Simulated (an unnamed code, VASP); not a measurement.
# ScCdC4N4 in VASP and in the unnamed code

```
Sc Cd C N
1.0
     8.00663    0.00000    0.00000
     0.00000    8.00663    0.00000
     0.00000    0.00000    3.65402
Sc Cd C N
1 1 4 4
Cartesian
  4.0033 4.0033 0.0000
  0.0000 0.0000 0.0000
  1.6378 6.3688 0.0000
  6.3688 1.6378 0.0000
  1.6378 1.6378 0.0000
  6.3688 6.3688 0.0000
  2.4649 5.5418 0.0000
  5.5418 2.4649 0.0000
  2.4649 2.4649 0.0000
  5.5418 5.5418 0.0000
```

Alike in both runs: functional PBE; k mesh 2 × 2 × 6; occupations gaussian, width 0.1 eV; no spin polarisation.

The unnamed code relaxed the structure, and its values are those at the end. VASP's run is a single point on that final structure, the one shown.

|  | VASP | unnamed code |
| --- | --- | --- |
| version | VASP 6.6.1 | unnamed code |
| potentials or method | VASP PAW PBE potentials, release 64 (Sc_sv, Cd_sv_GW, C, N) | scalar-relativistic, plane waves, PAW |
| plane-wave cutoff (eV) | 700 | 420 |
| valence electrons in the cell | 67 | 67 |

|  | VASP | unnamed code | unnamed code less VASP |
| --- | --- | --- | --- |
| gap on the k mesh at the Fermi level (eV) | none | none | - |
| pressure (GPa) | 0.4 | 0.1 | -0.33 |
| rms of the force components (eV/Å) | 0.183 | 0.002 | -0.1815 |

A gap of «none» marks a metal or a gap that the smearing closes. One of these differences is far larger than is usual between the two programs; its cause wasn't traced.

The k mesh is coarse, so the values compare programs but aren't converged. Noted on VASP's run: the standard files for N, O and F lose accuracy on very short bonds.

Run times:

|  | VASP | unnamed code |
| --- | --- | --- |
| wall time | not given | 56 s |
| run on | 1 core | 1 thread |
| processor | Intel Xeon Platinum 8375C (Ice Lake) | Intel Xeon Platinum 8488C (Sapphire Rapids) |
| launch command | `mpirun -np 1 vasp_std > vasp.out` | `dft run input.yaml --threads 1 --pin off --max-ram 2560MiB --backend cpu --events-out ev --progress --plain --runs-dir out` |

Each run was timed once on a shared host, so it is rough. The unnamed code's time covers its whole relaxation, of 8 steps. The unnamed code was a development build. These times show the scale of the cost.
